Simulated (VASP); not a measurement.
Input of a VASP 6.6.1 run:

Contents of INCAR:

```
ALGO = Normal ; EDIFF = 1E-7
ENCUT = 520 ; GGA = PS
ISIF = 2 ; ISMEAR = -1
LASPH = True ; LCHARG = False
LREAL = Auto ; LWAVE = False
NBANDS = 75 ; NELM = 100
PREC = Accurate ; SIGMA = 0.05
```

Contents of KPOINTS:

```
k-points
0
Gamma
  3 3 3
```

Contents of POSCAR:

```
Zr8C7
1.0
    0.0000000000      4.6845620000      4.6845620000
    4.6845620000      0.0000000000      4.6845620000
    4.6845620000      4.6845620000      0.0000000000
C Zr
7 8
Direct
    0.0058441963     -0.0168249454      0.0056567722
    0.0212414736      0.0005419930      0.5000072579
   -0.2500402386      0.5005633398      0.0000330874
    0.0058465445      0.5061936420      0.4826347693
    0.4941229297      0.0179193914     -0.0056456719
    0.4787267198      0.0005375102      0.5000078983
    0.4941251711      0.4948908777      0.5173783590
    0.2499831361      0.2354122968      0.2651348194
    0.2363238015      0.2558169793      0.7552835249
    0.2636517566      0.7452579345      0.2447272552
    0.2499822822      0.7656654987      0.7348818310
    0.7499858044      0.2028879114      0.2976542951
    0.7530890828      0.2558159119      0.7552833114
    0.7468762288      0.7452592153      0.2447266148
    0.7499865516      0.7981818791      0.7023611813
```

Potentials or basis: VASP PAW PBE potentials, release 64 (C, Zr_sv).

Run with:

```console
$ cat potpaw_PBE.64/C/POTCAR potpaw_PBE.64/Zr_sv/POTCAR > POTCAR
$ mpirun -np 1 vasp_std > vasp.out
```

(1) Estimate the band gap on the k mesh.

(2) What does it give for the pressure?

(3) Predict the largest force.

Answers

(1) zero (bands 62 and 63 overlap by 0.76 eV).

(2) 4.6 GPa.

(3) 0.022 eV/Å.

Caveat: the k points lie up to 0.39 Å⁻¹ apart, too coarse for converged energies and pressures of a metal; the PAW data sets were made with another functional, which shifts forces and pressure a little.

Run time: the PBEsol single point behind this (15 atoms in its input) took 4.4 min on one MPI rank of AMD EPYC 9R45 (Zen 5). The host was shared with other jobs, which can slow a run.
